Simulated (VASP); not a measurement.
A run of VASP 6.6.1 is set up as follows.

File POSCAR:

```
AlP
1.0
    0.0000000000      2.7550000000      2.7550000000
    2.7550000000      0.0000000000      2.7550000000
    2.7550000000      2.7550000000      0.0000000000
Al P
1 1
Direct
    0.0000000000      0.0000000000      0.0000000000
    0.2500000000      0.2500000000      0.2500000000
```

INCAR.step1

```
ALGO = Normal ; EDIFF = 1E-5
ENCUT = 400 ; GGA = PE
GGA_COMPAT = F ; ISIF = 2
ISMEAR = -1 ; LASPH = T
LREAL = F ; LWAVE = T
NBANDS = 11 ; NELM = 120
PREC = Accurate ; SIGMA = 0.02
```

File INCAR.step2:

```
ALGO = Normal ; EDIFF = 1E-6
ENCUT = 400 ; GGA = PE
GGA_COMPAT = F ; HFSCREEN = 0.2079
ISIF = 2 ; ISMEAR = -1
ISTART = 1 ; LASPH = T
LCHARG = T ; LELF = T
LHFCALC = T ; LREAL = F
LVHAR = T ; LWAVE = F
NBANDS = 11 ; NELM = 120
PREC = Accurate ; PRECFOCK = Normal
SIGMA = 0.02
```

The input KPOINTS:

```
k-points
0
Gamma
  6 6 6
```

Potentials or basis: VASP PAW PBE potentials, release 64 (Al, P).

Command:

```console
$ cat potpaw_PBE.64/Al/POTCAR potpaw_PBE.64/P/POTCAR > POTCAR
$ cp INCAR.step1 INCAR
$ mpirun -np 1 vasp_std > vasp.out
$ cp INCAR.step2 INCAR
$ mpirun -np 1 vasp_std > vasp.out
```

Question: Estimate the band gap on the k mesh.

Answer: 2.32 eV (least direct gap 3.98 eV).

Question: Estimate the pressure.

Answer: -1.8 GPa.

Caveat: the PAW data sets were made with another functional, which shifts forces and pressure a little. A k mesh can miss the band edges.

Time and hardware: the HSE06 single point behind this (2 atoms in its input) needed 13 min of wall time on one MPI rank of Intel Xeon 8259CL. The host was shared with other jobs, which can slow a run.
